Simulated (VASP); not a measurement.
Here is a VASP 6.6.1 calculation.

Contents of INCAR:

```
PREC = Accurate
ENCUT = 500
EDIFF = 1E-7
ISMEAR = 1
SIGMA = 0.15
LREAL = F
LASPH = T
NELM = 120
ALGO = Normal
ISIF = 3
LWAVE = F
LCHARG = F
GGA = PS
IBRION = 2
NSW = 80
EDIFFG = -0.01
ISYM = 0
GGA_COMPAT = F
NELMIN = 4
```

Contents of KPOINTS:

```
Automatic mesh
0
Gamma
  6 6 6
  0.5 0.5 0.5
```

POSCAR

```
Pt
1.0
    0.0000000000      1.9609000000      1.9609000000
    1.9609000000      0.0000000000      1.9609000000
    1.9609000000      1.9609000000      0.0000000000
Pt
1
Direct
    0.0000000000      0.0000000000      0.0000000000
```

Potentials or basis: VASP PAW PBE potentials, release 64 (Pt).

The run is started by

```sh
$ cat potpaw_PBE.64/Pt/POTCAR > POTCAR
$ mpirun -np 1 vasp_std > vasp.out
```

(1) Estimate the space group after relaxing (to 0.1 Å).

(2) Estimate the band gap on the k mesh.

(3) Estimate the relaxed cell.

(4) What does it give for the relaxed volume?

## Answers

(1) Fm-3m (No. 225).

(2) zero (bands 5 and 6 overlap by 2.07 eV).

(3) a = 2.768 Å, b = 2.768 Å, c = 2.768 Å, α = 60.00°, β = 60.00°, γ = 60.00°.

(4) 15.00 Å³/atom.

Caveat: the k points lie up to 0.46 Å⁻¹ apart in the final cell, too coarse for converged energies and pressures of a metal; the PAW data sets were made with another functional, which shifts forces and pressure a little; spin-orbit coupling is left out, which moves the levels of the heavy elements.

Cost: the PBEsol cell relaxation behind this needed 2.2 min (wall time) on one MPI rank of Intel Xeon 8481C. The host was shared with other jobs.
